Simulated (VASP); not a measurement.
# PrAl3Mo2 (P6/mmm) in VASP: further runs

Runs on PrAl3Mo2. Level: PBE. Tasks: single point.

All numbers are computed with VASP 6.6.1; they aren't measurements. Logs are shortened: lines on timing, memory, paths and dates and some standing lists are left out, and cuts for length are marked.

## Step 1: The cell of the first run

Symmetry: P6/mmm, No. 191, hexagonal system. Conventional cell: a = 5.915 Å, b = 5.915 Å, c = 3.858 Å, α = 90.00°, β = 90.00°, γ = 120.00°. Within 4.5 Å of Pr (site symmetry 6/mmm) lie 6 Mo at 3.41 Å and 12 Al at 3.53 Å and 2 Pr at 3.86 Å. Al (site symmetry mmm) has 4 Mo at 2.58 Å and 4 Al at 2.96 Å and 4 Pr at 3.53 Å within 3.6 Å. Within 3.5 Å of Mo (site symmetry -6m2) lie 6 Al at 2.58 Å and 3 Pr at 3.41 Å and 3 Mo at 3.41 Å.

The cell was generated, and may not be a known phase.

## Step 2: Single point, PBE

INCAR

```
SYSTEM = PrAl3Mo2
PREC     = Accurate       ! precision mode
ENCUT    = 500            ! plane-wave cutoff, eV
EDIFF    = 1E-6           ! SCF threshold, eV
ISMEAR   = 0              ! smearing method
SIGMA    = 0.1            ! smearing width, eV
LREAL    = .False.        ! projectors in reciprocal space
LASPH    = .True.         ! aspherical terms in the spheres
NELM     = 200            ! most SCF steps
ALGO     = Normal         ! electronic algorithm
ISIF     = 2              ! what is computed and relaxed
LWAVE    = .False.        ! write WAVECAR
LCHARG   = .False.        ! write CHGCAR
GGA      = PE             ! functional
NBANDS   = 33             ! bands
GGA_COMPAT= .False.      
LMAXMIX  = 6              ! l up to which the mixer works
```

KPOINTS

```
Automatic mesh
0
Gamma
  3 3 4
  0 0 0
```

POSCAR

```
PrAl3Mo2
1.0
    5.9147326500      0.0000000000      0.0000000000
   -2.9573663200      5.1223087300      0.0000000000
    0.0000000000      0.0000000000      3.8578615300
Pr Al Mo
1 3 2
Direct
    0.0000000000      0.0000000000      0.0000000000
    0.5000000000      0.5000000000      0.5000000000
    0.5000000000      0.0000000000      0.5000000000
    0.0000000000      0.5000000000      0.5000000000
    0.6666666700      0.3333333300      0.0000000000
    0.3333333300      0.6666666700      0.0000000000
```

Potentials or basis: VASP PAW PBE potentials, release 64 (Pr_3, Al, Mo_sv), 4f in core.

Run with:

```sh
$ cat potpaw_PBE.64/Pr_3/POTCAR potpaw_PBE.64/Al/POTCAR potpaw_PBE.64/Mo_sv/POTCAR > POTCAR
$ mpirun -np 1 vasp_std > vasp.out
```

OUTCAR:

```text
SYSTEM = PrAl3Mo2
   PREC = Accurate
   ENCUT = 500
   EDIFF = 1E-6
   ISMEAR = 0
   LREAL = .False.
   LASPH = .True.
   NELM = 200
   ISIF = 2
   GGA = PE

 ion  position               nearest neighbor table
   1  0.000  0.000  0.000-   5 3.41   6 3.41   6 3.41   5 3.41   5 3.41   6 3.41   4 3.53   4 3.53
                             4 3.53   4 3.53   3 3.53   3 3.53   3 3.53   3 3.53   2 3.53   2 3.53
   2  0.500  0.500  0.500-   5 2.58   6 2.58   5 2.58   6 2.58   3 2.96   3 2.96   4 2.96   4 2.96
                             1 3.53   1 3.53   1 3.53   1 3.53
   3  0.500  0.000  0.500-   5 2.58   6 2.58   5 2.58   6 2.58   2 2.96   2 2.96   4 2.96   4 2.96
                             1 3.53   1 3.53   1 3.53   1 3.53
   4  0.000  0.500  0.500-   5 2.58   6 2.58   5 2.58   6 2.58   2 2.96   2 2.96   3 2.96   3 2.96
                             1 3.53   1 3.53   1 3.53   1 3.53
   5  0.667  0.333  0.000-   3 2.58   3 2.58   4 2.58   4 2.58   2 2.58   2 2.58   1 3.41   6 3.41
                             6 3.41   1 3.41   1 3.41   6 3.41
   6  0.333  0.667  0.000-   3 2.58   3 2.58   4 2.58   4 2.58   2 2.58   2 2.58   1 3.41   5 3.41
                             5 3.41   1 3.41   1 3.41   5 3.41

  LATTYP: Found a hexagonal cell.
 ALAT       =     5.9147326500
 C/A-ratio  =     0.6522461383

  Lattice vectors:

 A1 = (   5.9147326500,   0.0000000000,   0.0000000000)
 A2 = (  -2.9573663200,   5.1223087300,   0.0000000000)
 A3 = (   0.0000000000,   0.0000000000,   3.8578615300)

Analysis of symmetry for initial positions (statically):
=====================================================================
 Subroutine PRICEL returns:
 Original cell was already a primitive cell.

 Routine SETGRP: Setting up the symmetry group for a
 hexagonal supercell.

 Subroutine GETGRP returns: Found 24 space group operations
 (whereof 24 operations were pure point group operations)
 out of a pool of 24 trial point group operations.

The static configuration has the point symmetry D_6h.

Analysis of symmetry for dynamics (positions and initial velocities):
=====================================================================
 Subroutine PRICEL returns:
 Original cell was already a primitive cell.

 Routine SETGRP: Setting up the symmetry group for a
 hexagonal supercell.

 Subroutine GETGRP returns: Found 24 space group operations
 (whereof 24 operations were pure point group operations)
 out of a pool of 24 trial point group operations.

The dynamic configuration has the point symmetry D_6h.

 Subroutine INISYM returns: Found 24 space group operations
 (whereof 24 operations are pure point group operations),
 and found     1 'primitive' translations

----------------------------------------------------------------------------------------

                                     Primitive cell

  volume of cell :     116.8820

  direct lattice vectors                    reciprocal lattice vectors
     5.914732650  0.000000000  0.000000000     0.169069349  0.097612234  0.000000000
    -2.957366320  5.122308730  0.000000000     0.000000000  0.195224469  0.000000000
     0.000000000  0.000000000  3.857861530     0.000000000  0.000000000  0.259210962

  length of vectors
     5.914732650  5.914732646  3.857861530     0.195224469  0.195224469  0.259210962

  position of ions in fractional coordinates (direct lattice)
     0.000000000  0.000000000  0.000000000
     0.500000000  0.500000000  0.500000000
     0.500000000  0.000000000  0.500000000
     0.000000000  0.500000000  0.500000000
     0.666666670  0.333333330  0.000000000
     0.333333330  0.666666670  0.000000000

  ion indices of the primitive-cell ions
   primitive index   ion index
                 1           1
                 2           2
                 3           3
                 4           4
                 5           5
                 6           6

----------------------------------------------------------------------------------------

 KPOINTS: Automatic mesh

Automatic generation of k-mesh.
 Grid dimensions read from file:
 generate k-points for:    3    3    4

 Generating k-lattice:

  Cartesian coordinates                     Fractional coordinates (reciprocal lattice)
     0.056356450  0.032537411  0.000000000     0.333333333 -0.000000000  0.000000000
     0.000000000  0.065074823  0.000000000     0.000000000  0.333333333  0.000000000
     0.000000000  0.000000000  0.064802741     0.000000000  0.000000000  0.250000000

  Length of vectors
     0.065074823  0.065074823  0.064802741

  Shift w.r.t. Gamma in fractional coordinates (k-lattice)
     0.000000000  0.000000000  0.000000000

 Subroutine IBZKPT returns following result:
 ===========================================

 Found      9 irreducible k-points:

 Following reciprocal coordinates:
            Coordinates               Weight
  0.000000  0.000000  0.000000      1.000000
  0.333333  0.000000  0.000000      6.000000
  0.333333  0.333333  0.000000      2.000000
  0.000000  0.000000  0.250000      2.000000
  0.333333  0.000000  0.250000     12.000000
  0.333333  0.333333  0.250000      4.000000
  0.000000  0.000000  0.500000      1.000000
  0.333333  0.000000  0.500000      6.000000
  0.333333  0.333333  0.500000      2.000000
   k-points           NKPTS =      9   k-points in BZ     NKDIM =      9   number of bands    NBANDS=     33
   number of dos      NEDOS =    301   number of ions     NIONS =      6
   total plane-waves  NPLWV =  64512
   dimension x,y,z NGX =    48 NGY =   48 NGZ =   28
   dimension x,y,z NGXF=    96 NGYF=   96 NGZF=   56
   ions per type =               1   3   2
   NGX,Y,Z   is equivalent  to a cutoff of  13.49, 13.49, 12.07 a.u.
   NGXF,Y,Z  is equivalent  to a cutoff of  26.98, 26.98, 24.13 a.u.
 SYSTEM =  PrAl3Mo2
   PREC   = accura    normal or accurate (medium, high low for compatibility)
   ISTART =      0    job   : 0-new  1-cont  2-samecut
   ICHARG =      2    charge: 1-file 2-atom 10-const
   ISPIN  =      1    spin polarized calculation?
   LNONCOLLINEAR =      F non collinear calculations
   LSORBIT =      F    spin-orbit coupling
   LASPH  =      T    aspherical Exc in radial PAW
   ENCUT  =  500.0 eV  36.75 Ry    6.06 a.u.  10.78 10.78  7.03*2*pi/ulx,y,z
   NELM   =    200;   NELMIN=  2; NELMDL= -5     # of ELM steps
   EDIFF  = 0.1E-05   stopping-criterion for ELM
   LREAL  =      F    real-space projection
   EDIFFG = 0.1E-04   stopping-criterion for IOM
   NSW    =      0    number of steps for IOM
   IBRION =     -1    ionic relax: 0-MD 1-quasi-New 2-CG
   NFREE  =      0    steps in history (QN), initial steepest desc. (CG)
   ISIF   =      2    stress and relaxation
   ISYM   =      2    0-nonsym 1-usesym 2-fastsym
   POTIM  = 0.5000    time-step for ionic-motion
   TEBEG  =    0.0;   TEEND  =   0.0 temperature during run
   PSTRESS=    0.0 pullay stress
   NELECT =      48.0000    total number of electrons
   NUPDOWN=      -1.0000    fix difference up-down
   EMIN   =  10.00;   EMAX   =-10.00  energy-range for DOS
   EFERMI =   0.00;   METHOD = LEGACY
   ISMEAR =     0;   SIGMA  =   0.10  broadening in eV -4-tet -1-fermi 0-gaus
   EFERMI_NEDOS =   21; number of points for ismear=-14 and -15
   IALGO  =     38    algorithm
   IMIX   =      4    mixing-type and parameters
     AMIX     =   0.40;   BMIX     =  1.00
     AMIX_MAG =   1.60;   BMIX_MAG =  1.00
  volume/ion in A,a.u.               =      19.48       131.46
  Fermi-wavevector in a.u.,A,eV,Ry     =   1.216857  2.299526 20.146691  1.480740
  Thomas-Fermi vector in A             =   2.352196
   LORBIT       =      0    0 simple, 1 ext, 2 COOP (PROOUT), +10 PAW based schemes
   GGA     = PE    functional components
   LHFCALC =     F    Hartree Fock is set to
   AEXX    =    0.0000 exact exchange contribution
   IVDW    =     0    specifies the selected vdW correction
   LEPSILON=     F    determine dielectric tensor
   LRPA    =     F    only Hartree local field effects (RPA)
 non-spin polarized calculation
 Gauss-broadening in eV      SIGMA  =   0.10
  energy-cutoff  :      500.00
  volume of cell :      116.88
 maximum number of plane-waves:      3000
 NGX is ok and might be reduce to    48

 number of electron      47.9999999 magnetization

 Free energy of the ion-electron system (eV)
  ---------------------------------------------------
  ext. energy  EPLUGINS =         0.00000000
  ---------------------------------------------------
  free energy    TOTEN  =       -38.13331134 eV

  energy without entropy =      -38.12131089  energy(sigma->0) =      -38.12731111

 E-fermi :   7.3276     XC(G=0): -10.8409

 val. band max:        7.3000404257   @ k =   0.3333   0.3333   0.5000
 cond. band min:       7.3527226761   @ k =   0.3333   0.3333   0.0000
 fundamental gap:      0.0526822505
 Fermi energy:         7.3276002047

 k-point     1 :       0.0000    0.0000    0.0000
  band No.  band energies     occupation
      1     -52.9977      2.00000
      2     -52.9869      2.00000
      3     -28.8295      2.00000
      4     -27.2366      2.00000
      5     -27.2209      2.00000
      6     -27.1303      2.00000
[... 25 lines left out ...]
     32      10.5835      0.00000
     33      11.5523      0.00000

 k-point     2 :       0.3333    0.0000    0.0000
  band No.  band energies     occupation
      1     -52.9954      2.00000
      2     -52.9892      2.00000
      3     -28.8318      2.00000
      4     -27.2333      2.00000
      5     -27.2242      2.00000
      6     -27.1348      2.00000
[... 25 lines left out ...]
     32      12.1014      0.00000
     33      12.1083      0.00000
[... 214 lines left out ...]
     32      11.4992      0.00000
     33      11.9849      0.00000

 k-point     9 :       0.3333    0.3333    0.5000
  band No.  band energies     occupation
      1     -52.9909      2.00000
      2     -52.9909      2.00000
      3     -28.8039      2.00000
      4     -27.2677      2.00000
      5     -27.2677      2.00000
      6     -27.1288      2.00000
[... 25 lines left out ...]
     32      10.3755      0.00000
     33      12.1920      0.00000

------------------------ aborting loop because EDIFF is reached ----------------------------------------

  FORCE on cell =-STRESS in cart. coord.  units (eV):
  Direction    XX          YY          ZZ          XY          YZ          ZX
  --------------------------------------------------------------------------------------
  -------------------------------------------------------------------------------------
  Total       -0.1552285     -0.1552285      3.9827170     -0.0000000     -0.0000000      0.0000000
  in kB       -2.1278178     -2.1278178     54.5936998     -0.0000000     -0.0000000      0.0000000
  external PRESSURE =      16.7793547 kB  Pullay stress =       0.0000000 kB

 VOLUME and BASIS-vectors are now :
 -----------------------------------------------------------------------------
  energy-cutoff  :      500.00
  volume of cell :      116.88
      direct lattice vectors                 reciprocal lattice vectors
     5.914732650  0.000000000  0.000000000     0.169069349  0.097612234  0.000000000
    -2.957366320  5.122308730  0.000000000     0.000000000  0.195224469  0.000000000
     0.000000000  0.000000000  3.857861530     0.000000000  0.000000000  0.259210962

 POSITION                                       TOTAL-FORCE (eV/Angst)
 -----------------------------------------------------------------------------------
      0.00000      0.00000      0.00000         0.000000      0.000000      0.000000
      1.47868      2.56115      1.92893         0.000000      0.000000      0.000000
      2.95737      0.00000      1.92893         0.000000      0.000000      0.000000
     -1.47868      2.56115      1.92893         0.000000      0.000000      0.000000
      2.95737      1.70744      0.00000        -0.000000     -0.000000      0.000000
     -0.00000      3.41487      0.00000         0.000000      0.000000     -0.000000
 -----------------------------------------------------------------------------------
    total drift:                               -0.000000      0.000000     -0.000000

  FREE ENERGIE OF THE ION-ELECTRON SYSTEM (eV)
  ---------------------------------------------------
  free  energy   TOTEN  =       -38.1333113401 eV

  energy  without entropy=      -38.1213108892  energy(sigma->0) =      -38.12731111
```

It took 29 s on 1 thread of Intel Xeon Platinum 8559C (Emerald Rapids), shared host; peak memory 0.25 GiB.

What came out:

| Item | Value |
| --- | --- |
| Free energy | -38.1333 eV |
| Pressure | 1.7 GPa |
| Band gap on the k mesh | zero (bands 24 and 25 overlap by 0.42 eV) |

Caveat: the k points lie up to 0.41 Å⁻¹ apart; spin-orbit coupling is left out, which moves the levels of the heavy elements; the 4f electrons are frozen in the core, so they carry no moment and show no levels. Spin polarisation is off, so any magnetic state and its effect on volume and gap are missing.

## Step 3: Single point, PBE

This run uses another cell than the first one, of 19.18 Å³/atom.

INCAR

```
ALGO = Normal
EDIFF = 1E-6
ENCUT = 500
GGA = PE
GGA_COMPAT = F
ISIF = 2
ISMEAR = 0
LASPH = T
LCHARG = F
LMAXMIX = 6
LREAL = F
LWAVE = F
NBANDS = 33
NELM = 200
PREC = Accurate
SIGMA = 0.1
```

KPOINTS

```
k-points
0
Gamma
  6 6 10
```

POSCAR

```
PrAl3Mo2
1.0
    5.5336478800     -0.0000000027      0.0000000000
   -2.7668239377      4.7922796410      0.0000000000
    0.0000000000      0.0000000000      4.3390767315
Pr Al Mo
1 3 2
Direct
    0.0000000000      0.0000000000      0.0000000000
    0.5000000000      0.5000000000      0.5000000000
    0.5000000000      0.0000000000      0.5000000000
    0.0000000000      0.5000000000      0.5000000000
    0.6666666667      0.3333333333      0.0000000000
    0.3333333333      0.6666666667      0.0000000000
```

Potentials or basis: VASP PAW PBE potentials, release 64 (Pr_3, Al, Mo_sv), 4f in core.

Run with:

```sh
$ cat potpaw_PBE.64/Pr_3/POTCAR potpaw_PBE.64/Al/POTCAR potpaw_PBE.64/Mo_sv/POTCAR > POTCAR
$ mpirun -np 1 vasp_std > vasp.out
```

Wall time 90 s (1 thread of Intel Xeon Platinum 8559C (Emerald Rapids), shared host); peak memory 0.3 GiB.

Results (log left out):

* Free energy: -38.5447 eV
* Pressure: 0.1 GPa
* Band gap on the k mesh: zero (bands 24 and 25 overlap by 0.75 eV)

Stress tensor (GPa, compression positive):
```
0.05 0.00 0.00
0.00 0.05 0.00
0.00 0.00 0.14
```

Levels at points of the mesh, in eV from the Fermi level:
```csv
k point,band 20,band 21,band 22,band 23,band 24,band 25,band 26,band 27,band 28,band 29
"(0.00, 0.00, 0.00)",-1.68,-1.68,-0.63,-0.63,-0.33,-0.16,0.08,0.08,1.56,1.56
"(0.50, 0.00, 0.00)",-1.61,-1.61,-1.39,-1.04,-0.22,0.26,1.22,1.48,2.76,3.23
"(0.00, 0.00, 0.50)",-1.52,-1.52,-0.95,-0.34,-0.28,-0.28,0.79,0.79,1.82,1.82
"(0.50, 0.00, 0.50)",-1.60,-0.78,-0.71,-0.54,-0.52,-0.39,1.03,1.14,1.41,1.69
```

Caveat: spin-orbit coupling is left out, which moves the levels of the heavy elements; the 4f electrons are frozen in the core, so they carry no moment and show no levels. Spin polarisation is off, so any magnetic state and its effect on volume and gap are missing.

(Continued in part 2 of 2.)

The gap in the log of VASP goes by the Fermi energy; the results here count the filled bands.